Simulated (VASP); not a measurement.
Set up this calculation in VASP 6.6.1, as the native input.

- Task: single point
- Functional: LDA
- Potentials or basis: VASP PAW LDA potentials, release 64 (Pb_d, Se)
- Cutoff: 500 eV
- k mesh: 6 × 6 × 6
- Occupations: fermi-dirac, width 0.02 eV
- Spin: no spin polarisation
- Dipole correction: no
- Further INCAR settings: ALGO = Normal; EDIFF = 1e-06; NBANDS = 20

The structure of PbSe2 lies in POSCAR:

```
PbSe2
1.0
    2.0031690710      1.1565302024      5.6709847958
   -2.0031690710      1.1565302024      5.6709847958
    0.0000000000     -2.3130604048      5.6709847958
Pb Se
1 2
Direct
   -0.0012838214     -0.0012838214     -0.0012838214
    0.4398041772      0.4398041772      0.4398041772
    0.2281463109      0.2281463109      0.2281463109
```

These files were run (other wordings do the same):

INCAR

```
SYSTEM = PbSe2
ALGO = Normal
EDIFF = 1E-6
ENCUT = 500
GGA_COMPAT = .FALSE.
ISIF = 2
ISMEAR = -1
LASPH = .TRUE.
LCHARG = .FALSE.
LREAL = .FALSE.
LWAVE = .FALSE.
NBANDS = 20
NELM = 120
PREC = Accurate
SIGMA = 0.02
```

KPOINTS

```
k-points
0
G
  6 6 6
  0 0 0
```

Potentials or basis: VASP PAW LDA potentials, release 64 (Pb_d, Se).

The run is started by

```console
$ cat potpaw_LDA.64/Pb_d/POTCAR potpaw_LDA.64/Se/POTCAR > POTCAR
$ mpirun -np 1 vasp_std > vasp.out
```

Results of the run:

```yaml
Pressure: -2.3 GPa
Largest_force: 0.203 eV/Å
Band_gap_on_the_k_mesh: zero (bands 13 and 14 overlap by 1.46 eV)
```

Caveat: spin-orbit coupling is left out, which moves the levels of the heavy elements.

Run time: 71 s on 1 thread of Intel Xeon 8481C, with other jobs on the host, peak memory 0.28 GiB.
